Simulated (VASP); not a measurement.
# RbTlS (P3m1) in VASP: notebook

RbTlS is run at these levels: PBE; tasks: single point, relaxation of cell and atoms.

All numbers are computed with VASP 6.6.1; they aren't measurements. Logs are shortened: lines on timing, memory, paths and dates and some standing lists are left out, and cuts for length are marked.

### 1 The cell of the first run

Symmetry: P3m1, No. 156, trigonal system. The conventional cell has a = 4.451 Å, b = 4.451 Å, c = 6.359 Å, α = 90.00°, β = 90.00°, γ = 120.00°. Rb (site symmetry 3m) has 3 S at 3.22 Å and 6 Tl at 3.97 to 4.21 Å and 6 Rb at 4.45 Å within 4.5 Å. Tl (site symmetry 3m) has 3 S at 2.93 Å and 3 Rb at 3.97 Å within 4.0 Å. Within 3.9 Å of S (site symmetry 3m) lie 3 Tl at 2.93 Å and 3 Rb at 3.22 Å.

The cell was generated, and may not be a known phase.

### 2 Single point, PBE

The input, INCAR:

```
SYSTEM = RbTlS
ALGO = Normal
EDIFF = 1E-6
ENCUT = 500
GGA = PE
GGA_COMPAT = .FALSE.
ISIF = 2
ISMEAR = 0
LASPH = .TRUE.
LCHARG = .FALSE.
LREAL = .FALSE.
LWAVE = .FALSE.
NBANDS = 21
NELM = 120
PREC = Accurate
SIGMA = 0.1
```

The input, KPOINTS:

```
k-points
0
G
  6 6 4
  0 0 0
```

The input, POSCAR:

```
RbTlS
1.0
    4.4511554986      0.0000000000      0.0000000000
   -2.2255777493      3.8548137380      0.0000000000
    0.0000000000      0.0000000000      6.3590969623
Rb Tl S
1 1 1
Direct
    0.6666666667      0.3333333333      0.3901495105
    0.3333333333      0.6666666667      0.9150387449
    0.0000000000      0.0000000000      0.6948117346
```

Potentials or basis: VASP PAW PBE potentials, release 64 (Rb_sv, Tl_d, S).

On the command line:

```bash
> cat potpaw_PBE.64/Rb_sv/POTCAR potpaw_PBE.64/Tl_d/POTCAR potpaw_PBE.64/S/POTCAR > POTCAR
> mpirun -np 1 vasp_std > vasp.out
```

OUTCAR:

```text
SYSTEM = RbTlS
   EDIFF = 1E-6
   ENCUT = 500
   GGA = PE
   ISIF = 2
   ISMEAR = 0
   LASPH = .TRUE.
   LREAL = .FALSE.
   NELM = 120
   PREC = Accurate

 ion  position               nearest neighbor table
   1  0.667  0.333  0.390-   3 3.22   3 3.22   3 3.22   2 3.97   2 3.97   2 3.97   2 4.21   2 4.21
                             2 4.21
   2  0.333  0.667  0.915-   3 2.93   3 2.93   3 2.93   1 3.97   1 3.97   1 3.97   1 4.21   1 4.21
                             1 4.21
   3  0.000  0.000  0.695-   2 2.93   2 2.93   2 2.93   1 3.22   1 3.22   1 3.22

  LATTYP: Found a hexagonal cell.
 ALAT       =     4.4511554986
 C/A-ratio  =     1.4286395890

  Lattice vectors:

 A1 = (   4.4511554986,   0.0000000000,   0.0000000000)
 A2 = (  -2.2255777493,   3.8548137380,   0.0000000000)
 A3 = (   0.0000000000,   0.0000000000,   6.3590969623)

Analysis of symmetry for initial positions (statically):
=====================================================================
 Subroutine PRICEL returns:
 Original cell was already a primitive cell.

 Routine SETGRP: Setting up the symmetry group for a
 hexagonal supercell.

 Subroutine GETGRP returns: Found  6 space group operations
 (whereof  6 operations were pure point group operations)
 out of a pool of 24 trial point group operations.

The static configuration has the point symmetry C_3v.

Analysis of symmetry for dynamics (positions and initial velocities):
=====================================================================
 Subroutine PRICEL returns:
 Original cell was already a primitive cell.

 Routine SETGRP: Setting up the symmetry group for a
 hexagonal supercell.

 Subroutine GETGRP returns: Found  6 space group operations
 (whereof  6 operations were pure point group operations)
 out of a pool of 24 trial point group operations.

The dynamic configuration has the point symmetry C_3v.

 Subroutine INISYM returns: Found  6 space group operations
 (whereof  6 operations are pure point group operations),
 and found     1 'primitive' translations

----------------------------------------------------------------------------------------

                                     Primitive cell

  volume of cell :     109.1118

  direct lattice vectors                    reciprocal lattice vectors
     4.451155499  0.000000000  0.000000000     0.224660765  0.129707953  0.000000000
    -2.225577749  3.854813738  0.000000000     0.000000000  0.259415906  0.000000000
     0.000000000  0.000000000  6.359096962     0.000000000  0.000000000  0.157255033

  length of vectors
     4.451155499  4.451155499  6.359096962     0.259415906  0.259415906  0.157255033

  position of ions in fractional coordinates (direct lattice)
     0.666666667  0.333333333  0.390149511
     0.333333333  0.666666667  0.915038745
     0.000000000  0.000000000  0.694811735

  ion indices of the primitive-cell ions
   primitive index   ion index
                 1           1
                 2           2
                 3           3

----------------------------------------------------------------------------------------

 KPOINTS: k-points

Automatic generation of k-mesh.
 Grid dimensions read from file:
 generate k-points for:    6    6    4

 Generating k-lattice:

  Cartesian coordinates                     Fractional coordinates (reciprocal lattice)
     0.037443461  0.021617992  0.000000000     0.166666667  0.000000000  0.000000000
     0.000000000  0.043235984  0.000000000     0.000000000  0.166666667  0.000000000
     0.000000000  0.000000000  0.039313758     0.000000000  0.000000000  0.250000000

  Length of vectors
     0.043235984  0.043235984  0.039313758

  Shift w.r.t. Gamma in fractional coordinates (k-lattice)
     0.000000000  0.000000000  0.000000000

 Subroutine IBZKPT returns following result:
 ===========================================

 Found     24 irreducible k-points:

 Following reciprocal coordinates:
            Coordinates               Weight
  0.000000  0.000000  0.000000      1.000000
  0.166667 -0.000000  0.000000      6.000000
  0.333333  0.000000  0.000000      6.000000
  0.500000  0.000000  0.000000      3.000000
  0.166667  0.166667  0.000000      6.000000
  0.333333  0.166667  0.000000     12.000000
[... 16 lines left out ...]
  0.333333  0.166667  0.500000     12.000000
  0.333333  0.333333  0.500000      2.000000
   k-points           NKPTS =     24   k-points in BZ     NKDIM =     24   number of bands    NBANDS=     21
   number of dos      NEDOS =    301   number of ions     NIONS =      3
   total plane-waves  NPLWV =  49152
   dimension x,y,z NGX =    32 NGY =   32 NGZ =   48
   dimension x,y,z NGXF=    64 NGYF=   64 NGZF=   96
   ions per type =               1   1   1
   NGX,Y,Z   is equivalent  to a cutoff of  11.95, 11.95, 12.55 a.u.
   NGXF,Y,Z  is equivalent  to a cutoff of  23.90, 23.90, 25.10 a.u.
 SYSTEM =  RbTlS
   PREC   = accura    normal or accurate (medium, high low for compatibility)
   ISTART =      0    job   : 0-new  1-cont  2-samecut
   ICHARG =      2    charge: 1-file 2-atom 10-const
   ISPIN  =      1    spin polarized calculation?
   LNONCOLLINEAR =      F non collinear calculations
   LSORBIT =      F    spin-orbit coupling
   LASPH  =      T    aspherical Exc in radial PAW
   ENCUT  =  500.0 eV  36.75 Ry    6.06 a.u.   8.12  8.12 11.59*2*pi/ulx,y,z
   NELM   =    120;   NELMIN=  2; NELMDL= -5     # of ELM steps
   EDIFF  = 0.1E-05   stopping-criterion for ELM
   LREAL  =      F    real-space projection
   EDIFFG = 0.1E-04   stopping-criterion for IOM
   NSW    =      0    number of steps for IOM
   IBRION =     -1    ionic relax: 0-MD 1-quasi-New 2-CG
   NFREE  =      0    steps in history (QN), initial steepest desc. (CG)
   ISIF   =      2    stress and relaxation
   ISYM   =      2    0-nonsym 1-usesym 2-fastsym
   POTIM  = 0.5000    time-step for ionic-motion
   TEBEG  =    0.0;   TEEND  =   0.0 temperature during run
   PSTRESS=    0.0 pullay stress
   NELECT =      28.0000    total number of electrons
   NUPDOWN=      -1.0000    fix difference up-down
   EMIN   =  10.00;   EMAX   =-10.00  energy-range for DOS
   EFERMI =   0.00;   METHOD = LEGACY
   ISMEAR =     0;   SIGMA  =   0.10  broadening in eV -4-tet -1-fermi 0-gaus
   EFERMI_NEDOS =   21; number of points for ismear=-14 and -15
   IALGO  =     38    algorithm
   IMIX   =      4    mixing-type and parameters
     AMIX     =   0.40;   BMIX     =  1.00
     AMIX_MAG =   1.60;   BMIX_MAG =  1.00
  volume/ion in A,a.u.               =      36.37       245.44
  Fermi-wavevector in a.u.,A,eV,Ry     =   1.040328  1.965935 14.725346  1.082282
  Thomas-Fermi vector in A             =   2.174899
   LORBIT       =      0    0 simple, 1 ext, 2 COOP (PROOUT), +10 PAW based schemes
   GGA     = PE    functional components
   LHFCALC =     F    Hartree Fock is set to
   AEXX    =    0.0000 exact exchange contribution
   IVDW    =     0    specifies the selected vdW correction
   LEPSILON=     F    determine dielectric tensor
   LRPA    =     F    only Hartree local field effects (RPA)
 non-spin polarized calculation
 Gauss-broadening in eV      SIGMA  =   0.10
  energy-cutoff  :      500.00
  volume of cell :      109.11
 maximum number of plane-waves:      2789
   NGX = 17   NGY = 17   NGZ = 23

 number of electron      28.0000000 magnetization

 Free energy of the ion-electron system (eV)
  ---------------------------------------------------
  ext. energy  EPLUGINS =         0.00000000
  ---------------------------------------------------
  free energy    TOTEN  =        -9.38075722 eV

  energy without entropy =       -9.38075722  energy(sigma->0) =       -9.38075722

 E-fermi :   1.9394     XC(G=0):  -7.8695

 val. band max:        1.4863312149   @ k =   0.1667  -0.0000   0.5000
 cond. band min:       3.0200837919   @ k =   0.0000   0.0000   0.5000
 fundamental gap:      1.5337525770
 Fermi energy:         1.9393537976

 k-point     1 :       0.0000    0.0000    0.0000
  band No.  band energies     occupation
      1     -24.9735      2.00000
      2      -9.8786      2.00000
      3      -9.0156      2.00000
      4      -9.0156      2.00000
      5      -8.8557      2.00000
      6      -8.7256      2.00000
[... 13 lines left out ...]
     20       8.1909      0.00000
     21       8.1909      0.00000

 k-point     2 :       0.1667   -0.0000    0.0000
  band No.  band energies     occupation
      1     -24.9695      2.00000
      2      -9.8854      2.00000
      3      -9.0952      2.00000
      4      -9.0292      2.00000
      5      -8.8681      2.00000
      6      -8.7237      2.00000
[... 13 lines left out ...]
     20       8.4383      0.00000
     21       8.8782      0.00000

 k-point     3 :       0.3333    0.0000    0.0000
  band No.  band energies     occupation
      1     -24.9614      2.00000
      2      -9.9030      2.00000
      3      -9.1825      2.00000
      4      -9.0571      2.00000
      5      -8.9373      2.00000
      6      -8.7252      2.00000
[... 13 lines left out ...]
     20       9.1639      0.00000
     21       9.6754      0.00000

 k-point     4 :       0.5000    0.0000    0.0000
  band No.  band energies     occupation
      1     -24.9573      2.00000
      2      -9.9145      2.00000
      3      -9.2093      2.00000
      4      -9.0713      2.00000
      5      -8.9773      2.00000
      6      -8.7272      2.00000
[... 13 lines left out ...]
     20       9.7561      0.00000
     21      10.0740      0.00000

 k-point     5 :       0.1667    0.1667    0.0000
  band No.  band energies     occupation
      1     -24.9634      2.00000
      2      -9.8925      2.00000
      3      -9.1568      2.00000
      4      -9.0693      2.00000
      5      -8.9259      2.00000
      6      -8.7107      2.00000
[... 13 lines left out ...]
     20       8.9333      0.00000
     21       9.2368      0.00000
[... 382 lines left out ...]
     20       9.0327      0.00000
     21       9.5133      0.00000

 k-point    22 :       0.1667    0.1667    0.5000
  band No.  band energies     occupation
      1     -24.9634      2.00000
      2      -9.8839      2.00000
      3      -9.1536      2.00000
      4      -9.0907      2.00000
      5      -8.9663      2.00000
      6      -8.7238      2.00000
[... 13 lines left out ...]
     20       8.7660      0.00000
     21       9.1947      0.00000

 k-point    23 :       0.3333    0.1667    0.5000
  band No.  band energies     occupation
      1     -24.9573      2.00000
      2      -9.8857      2.00000
      3      -9.1621      2.00000
      4      -9.1180      2.00000
      5      -9.0032      2.00000
      6      -8.7270      2.00000
[... 13 lines left out ...]
     20       8.6209      0.00000
     21       9.2693      0.00000

 k-point    24 :       0.3333    0.3333    0.5000
  band No.  band energies     occupation
      1     -24.9553      2.00000
      2      -9.8892      2.00000
      3      -9.1955      2.00000
      4      -9.1047      2.00000
      5      -8.9855      2.00000
      6      -8.7420      2.00000
[... 13 lines left out ...]
     20       8.5539      0.00000
     21       9.7027      0.00000

------------------------ aborting loop because EDIFF is reached ----------------------------------------

  FORCE on cell =-STRESS in cart. coord.  units (eV):
  Direction    XX          YY          ZZ          XY          YZ          ZX
  --------------------------------------------------------------------------------------
  -------------------------------------------------------------------------------------
  Total       -0.0175793     -0.0175793      0.0091344      0.0000000      0.0000000      0.0000000
  in kB       -0.2581313     -0.2581313      0.1341280      0.0000000      0.0000000      0.0000000
  external PRESSURE =      -0.1273782 kB  Pullay stress =       0.0000000 kB

 VOLUME and BASIS-vectors are now :
 -----------------------------------------------------------------------------
  energy-cutoff  :      500.00
  volume of cell :      109.11
      direct lattice vectors                 reciprocal lattice vectors
     4.451155499  0.000000000  0.000000000     0.224660765  0.129707953  0.000000000
    -2.225577749  3.854813738  0.000000000     0.000000000  0.259415906  0.000000000
     0.000000000  0.000000000  6.359096962     0.000000000  0.000000000  0.157255033

 POSITION                                       TOTAL-FORCE (eV/Angst)
 -----------------------------------------------------------------------------------
      2.22558      1.28494      2.48100         0.000000      0.000000     -0.003205
     -0.00000      2.56988      5.81882        -0.000000     -0.000000      0.007351
      0.00000      0.00000      4.41838         0.000000     -0.000000     -0.004146
 -----------------------------------------------------------------------------------
    total drift:                                0.000000     -0.000000      0.001014

  FREE ENERGIE OF THE ION-ELECTRON SYSTEM (eV)
  ---------------------------------------------------
  free  energy   TOTEN  =        -9.3807572159 eV

  energy  without entropy=       -9.3807572159  energy(sigma->0) =       -9.38075722
```

Wall time 58 s (1 thread of Intel Xeon 8481C, shared host); peak memory 0.24 GiB.

Results:

| Property | Result |
| --- | --- |
| Free energy | -9.3808 eV |
| Pressure | 0.0 GPa |
| Largest force | 0.007 eV/Å |
| Band gap on the k mesh | 1.53 eV (least direct gap 1.67 eV) |

Forces on the atoms (eV/Å):
```
Rb   0.000  0.000 -0.003
Tl   0.000  0.000  0.007
S    0.000  0.000 -0.004
```

Levels at points of the mesh, in eV from the valence-band top:
| k point | band 10 | band 11 | band 12 | band 13 | band 14 | band 15 | band 16 | band 17 | band 18 | band 19 |
| --- | --- | --- | --- | --- | --- | --- | --- | --- | --- | --- |
| (0.00, 0.00, 0.00) | -10.14 | -4.54 | -0.70 | -0.63 | -0.63 | 2.32 | 4.65 | 5.04 | 5.04 | 6.47 |
| (0.50, 0.00, 0.00) | -9.60 | -4.97 | -1.60 | -1.06 | -0.30 | 2.36 | 3.54 | 4.08 | 4.78 | 6.82 |
| (0.00, 0.00, 0.50) | -10.01 | -4.73 | -0.60 | -0.60 | -0.14 | 1.53 | 4.69 | 4.69 | 4.73 | 6.24 |
| (0.50, 0.00, 0.50) | -9.60 | -4.91 | -1.52 | -1.12 | -0.62 | 2.60 | 3.56 | 5.12 | 5.14 | 6.57 |

Caveat: spin-orbit coupling is left out, which moves the levels of the heavy elements.

### 3 Single point, PBE

The input, INCAR:

```
SYSTEM = RbTlS
  ALGO = Normal
  EDIFF = 1E-6
  ENCUT = 500
  GGA = PE
  GGA_COMPAT = .False.
  ISIF = 2
  ISMEAR = 0
  LASPH = .True.
  LCHARG = .False.
  LREAL = .False.
  LWAVE = .False.
  NBANDS = 21
  NELM = 120
  PREC = Accurate
  SIGMA = 0.02
```

The input, KPOINTS:

```
k-points
0
Gamma
  6 6 4
  0 0 0
```

POSCAR is that of step 2.

Potentials or basis: VASP PAW PBE potentials, release 64 (Rb_sv, Tl_d, S).

On the command line:

```bash
> cat potpaw_PBE.64/Rb_sv/POTCAR potpaw_PBE.64/Tl_d/POTCAR potpaw_PBE.64/S/POTCAR > POTCAR
> mpirun -np 1 vasp_std > vasp.out
```

Run time: 38 s. Hardware: 1 thread of Intel Xeon 8481C, shared host; peak memory 0.24 GiB.

Results (log left out):

```
Free energy            : -9.3808 eV
Pressure               : 0.0 GPa
Largest force          : 0.007 eV/Å
Band gap on the k mesh : 1.53 eV (least direct gap 1.67 eV)
```

Forces on the atoms (eV/Å):
```
Rb   0.000  0.000 -0.003
Tl   0.000  0.000  0.007
S    0.000  0.000 -0.004
```

Levels at points of the mesh, in eV from the valence-band top:
```tsv
k point	band 12	band 13	band 14	band 15	band 16	band 17
(0.00, 0.00, 0.00)	-0.70	-0.63	-0.63	2.32	4.65	5.04
(0.50, 0.00, 0.00)	-1.60	-1.06	-0.30	2.36	3.54	4.08
(0.00, 0.00, 0.50)	-0.60	-0.60	-0.14	1.53	4.69	4.69
(0.50, 0.00, 0.50)	-1.52	-1.12	-0.62	2.60	3.56	5.12
```

Caveat: spin-orbit coupling is left out, which moves the levels of the heavy elements.

### 4 Relaxation of cell and atoms, PBE

This run uses another cell than the first one, of 39.31 Å³/atom.

The input, INCAR:

```
SYSTEM = RbTlS
PREC = Accurate ; ENCUT = 500
EDIFF = 1E-7 ; ISMEAR = 0
SIGMA = 0.15 ; LREAL = .FALSE.
LASPH = .TRUE. ; NELM = 120
ALGO = Normal ; ISIF = 3
LWAVE = .FALSE. ; LCHARG = .FALSE.
GGA = PE ; IBRION = 2
NSW = 36 ; EDIFFG = -0.08
GGA_COMPAT = .FALSE. ; NELMIN = 4
```

The input, KPOINTS:

```
Automatic mesh
0
G
  3 3 4
  0 0 0
```

The input, POSCAR:

```
RbTlS
1.0
    6.0144757000      0.0000000000      0.0000000000
   -3.0072378500      5.2086887500      0.0000000000
    0.0000000000      0.0000000000      3.7646855600
Rb Tl S
1 1 1
Direct
    0.0000000000      0.0000000000      0.4872164700
    0.3333333300      0.6666666700      0.9335330600
    0.6666666700      0.3333333300      0.5571364100
```

On the command line:

```bash
> cat potpaw_PBE.64/Rb_sv/POTCAR potpaw_PBE.64/Tl_d/POTCAR potpaw_PBE.64/S/POTCAR > POTCAR
> mpirun -np 1 vasp_std > vasp.out
```

It took 5.9 min on 1 thread of Intel Xeon 8481C, shared host; peak memory 0.27 GiB.

It converged, with:

| Quantity | Value |
| --- | --- |
| Free energy | -9.2966 eV |
| Relaxed volume | 35.90 Å³/atom |
| Relaxed cell | a = 4.597 Å, b = 4.597 Å, c = 5.884 Å, α = 90.00°, β = 90.00°, γ = 120.00° |
| Space group after relaxing (to 0.1 Å) | P3m1 (No. 156) |
| Pressure after relaxing | -0.1 GPa |
| Largest force after relaxing | 0.071 eV/Å |
| Band gap on the k mesh | 1.74 eV (least direct gap 1.98 eV) |

Forces on the atoms (eV/Å):
```
Rb   0.000  0.000  0.045
Tl   0.000  0.000  0.025
S    0.000  0.000 -0.071
```

Stress tensor (GPa, compression positive):
```
-0.06  0.00  0.00
 0.00 -0.06  0.00
 0.00  0.00 -0.32
```

Final structure:
```
Rb Tl S
1.0
     4.59714    0.00000    0.00000
    -2.29857    3.98124    0.00000
     0.00000    0.00000    5.88370
Rb Tl S
1 1 1
Direct
  0.00000 0.00000 0.37285
  0.33333 0.66667 0.91037
  0.66667 0.33333 0.69467
```

Levels at points of the mesh, in eV from the valence-band top:
| k point | band 11 | band 12 | band 13 | band 14 | band 15 | band 16 | band 17 | band 18 |
| --- | --- | --- | --- | --- | --- | --- | --- | --- |
| (0.00, 0.00, 0.00) | -4.42 | -0.74 | -0.74 | -0.58 | 2.32 | 4.66 | 4.66 | 5.08 |
| (0.00, 0.00, 0.50) | -4.60 | -0.68 | -0.68 | -0.25 | 1.74 | 4.25 | 4.25 | 5.32 |

Caveat: a cell axis changed by over 15 % at a fixed basis, so the end point is rough; spin-orbit coupling is left out, which moves the levels of the heavy elements; the relaxation stopped at a loose force limit of 0.08 eV/Å, so its end isn't a converged minimum. A k mesh can miss the band edges.

### 5 The runs side by side

| task | cell | k mesh | smearing | gap on the mesh (eV) | pressure (GPa) | largest force (eV/Å) |
| --- | --- | --- | --- | --- | --- | --- |
| single point | a = 4.451, b = 4.451, c = 6.359 Å, angles 90.0, 90.0, 120.0°, 3 atoms, atomic positions A | 6 × 6 × 4 | gaussian 0.1 eV | 1.53 | 0.0 | 0.01 |
| single point | a = 4.451, b = 4.451, c = 6.359 Å, angles 90.0, 90.0, 120.0°, 3 atoms, atomic positions A | 6 × 6 × 4 | gaussian 0.02 eV | 1.53 | 0.0 | 0.01 |
| relaxation of cell and atoms | relaxed from a = 6.014, b = 6.014, c = 3.765 Å, angles 90.0, 90.0, 120.0°, 3 atoms, atomic positions B | 3 × 3 × 4 | gaussian 0.15 eV | 1.74 | -0.1 | 0.07 |

Alike in all rows: level PBE; potentials or basis VASP PAW PBE potentials, release 64 (Rb_sv, Tl_d, S); no spin polarisation; cutoff (eV) 500.

Caveats: spin-orbit coupling is left out, which moves the levels of the heavy elements; a cell axis changed by over 15 % at a fixed basis, so the end point is rough (at least some runs); the relaxation stopped at a loose force limit of 0.08 eV/Å, so its end isn't a converged minimum (at least some runs).

Total energies depend on the potentials used, so only differences within one code and one set of settings carry meaning.
